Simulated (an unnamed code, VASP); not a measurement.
This is a calculation of Cd for the unnamed code.

input.yaml

```yaml
crystal:
  lattice:
    - [2.9386100647, 0.0, 0.0]
    - [-1.4693050324, 2.5449109679, 0.0]
    - [0.0, 0.0, 5.5417265037]
  atoms:
    - { symbol: Cd, position: [0.6666666667, 0.3333333333, 0.75] }
    - { symbol: Cd, position: [0.3333333333, 0.6666666667, 0.25] }
hamiltonian:
  xc: r2scan
  pseudopotentials: { kind: paw }
kpoints:
  mp_grid: { grid: [10, 10, 5] }
scf:
  occupations: { method: fermi_dirac, width: 0.05 }
output:
  forces: true
  stress: true
  eigenvalues: true
```

Potentials or basis: unnamed-code PAW.

The run is started by

```console
$ dft run input.yaml --threads 2 --pin off --max-ram 5632MiB --backend cpu --events-out ev --progress --plain --runs-dir out
```

**Question.** Translate it to VASP 6.6.1. Potentials there: VASP PAW PBE potentials, release 64 (Cd_sv_GW).

**Answer.** As run (the cutoff follows the program's own potentials):

POSCAR

```
Cd
1.0
    2.9386100647      0.0000000000      0.0000000000
   -1.4693050324      2.5449109679      0.0000000000
    0.0000000000      0.0000000000      5.5417265037
Cd
2
Direct
    0.6666666667      0.3333333333      0.7500000000
    0.3333333333      0.6666666667      0.2500000000
```

File INCAR.step1:

```
SYSTEM = Cd
PREC     = Accurate       ! precision mode
ENCUT    = 700            ! plane-wave cutoff, eV
ISMEAR   = -1             ! smearing method
SIGMA    = 0.05           ! smearing width, eV
LREAL    = .FALSE.        ! projectors in reciprocal space
LASPH    = .TRUE.         ! aspherical terms in the spheres
NELM     = 120            ! most SCF steps
NBANDS   = 27             ! bands
GGA      = PE             ! functional
ALGO     = Normal         ! electronic algorithm
EDIFF    = 1E-5           ! SCF threshold, eV
LWAVE    = .TRUE.         ! write WAVECAR
LCHARG   = .FALSE.        ! write CHGCAR
GGA_COMPAT= .FALSE.
```

Contents of INCAR.step2:

```
SYSTEM = Cd
PREC     = Accurate       ! precision mode
ENCUT    = 700            ! plane-wave cutoff, eV
EDIFF    = 1E-6           ! SCF threshold, eV
ISMEAR   = -1             ! smearing method
SIGMA    = 0.05           ! smearing width, eV
LREAL    = .FALSE.        ! projectors in reciprocal space
LASPH    = .TRUE.         ! aspherical terms in the spheres
NELM     = 120            ! most SCF steps
ALGO     = Normal         ! electronic algorithm
ISIF     = 2              ! what is computed and relaxed
LWAVE    = .FALSE.        ! write WAVECAR
LCHARG   = .FALSE.        ! write CHGCAR
METAGGA  = R2SCAN         ! meta-GGA
LMIXTAU  = .TRUE.       
NBANDS   = 27             ! bands
ISTART   = 1            
GGA_COMPAT= .FALSE.
```

Contents of KPOINTS:

```
regular mesh
0
G
  10 10 5
  0 0 0
```

Potentials or basis: VASP PAW PBE potentials, release 64 (Cd_sv_GW).

Command:

```console
$ cat potpaw_PBE.64/Cd_sv_GW/POTCAR > POTCAR
$ cp INCAR.step1 INCAR
$ mpirun -np 1 vasp_std > vasp.out
$ cp INCAR.step2 INCAR
$ mpirun -np 1 vasp_std > vasp.out
```

Both were run:

|  | VASP | unnamed code | unnamed code less VASP |
| --- | --- | --- | --- |
| gap on the k mesh at the Fermi level (eV) | none | none | - |
| pressure (GPa) | 3.3 | 3.3 | +0.02 |
| traceless stress, the component that is largest in VASP (GPa) | -0.96 | -0.93 | +0.026 |

VASP's potentials were made for PBE, not for r2SCAN. A gap of «none» marks a metal or a gap that the smearing closes. The functional is the same, so the differences come from potentials, cutoffs and numerics.

Cost of the runs:

|  | unnamed code | VASP |
| --- | --- | --- |
| wall time | 1.6 s | not given |
| run on | 2 threads | 1 core |
| processor | Intel Xeon Platinum 8488C (Sapphire Rapids) | Intel Xeon 6975P-C (Granite Rapids) |
| launch command | `dft run input.yaml --threads 2 --pin off --max-ram 5632MiB --backend cpu --events-out ev --progress --plain --runs-dir out` | `mpirun -np 1 vasp_std > vasp.out` |

Each time is that of a single run on a host shared with other jobs, which can slow it. A time includes anything else that the run computed. The unnamed code was a development build. These times show the scale of the cost.
